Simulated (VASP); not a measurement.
## KZnF3: single point with PBE

Crystal: KZnF3.

```xyz
5
Lattice="4.1270 0.0000 0.0000 0.0000 4.1270 0.0000 0.0000 0.0000 4.1270" Properties=species:S:1:pos:R:3 pbc="T T T"
K     0.0000    0.0000    0.0000
Zn    2.0635    2.0635    2.0635
F     0.0000    2.0635    2.0635
F     2.0635    0.0000    2.0635
F     2.0635    2.0635    0.0000
```

| Property | Result |
| --- | --- |
| Program | VASP 6.6.1 |
| Task | single point |
| Functional | PBE |
| Potentials or basis | VASP PAW PBE potentials, release 64 (K_sv, Zn, F) |
| Cutoff | 520 eV |
| k mesh | 6 × 6 × 6 |
| Occupations | gaussian, width 0.02 eV |
| Spin | no spin polarisation |

* Pressure: 0.3 GPa
* Band gap on the k mesh: 3.65 eV (least direct gap 5.19 eV)

Levels at points of the mesh, in eV from the valence-band top:
| k point | band 17 | band 18 | band 19 | band 20 | band 21 | band 22 | band 23 | band 24 | band 25 | band 26 |
| --- | --- | --- | --- | --- | --- | --- | --- | --- | --- | --- |
| (0.00, 0.00, 0.00) | -1.71 | -1.71 | -1.54 | -1.54 | -1.54 | 3.65 | 8.92 | 8.92 | 9.27 | 11.17 |
| (0.50, 0.00, 0.00) | -1.68 | -1.68 | -1.55 | -1.47 | -1.47 | 6.28 | 8.25 | 9.81 | 11.11 | 11.11 |
| (0.50, 0.50, 0.00) | -1.89 | -1.55 | -1.55 | -1.20 | 0.00 | 7.79 | 9.97 | 9.97 | 10.15 | 11.49 |
| (0.50, 0.50, 0.50) | -1.18 | -1.18 | -1.18 | 0.00 | 0.00 | 8.50 | 8.50 | 8.50 | 9.77 | 12.10 |

Wall time 28 s on 1 thread of Intel Xeon 8481C (shared host), peak memory 0.2 GiB.

A k mesh can miss the band edges.
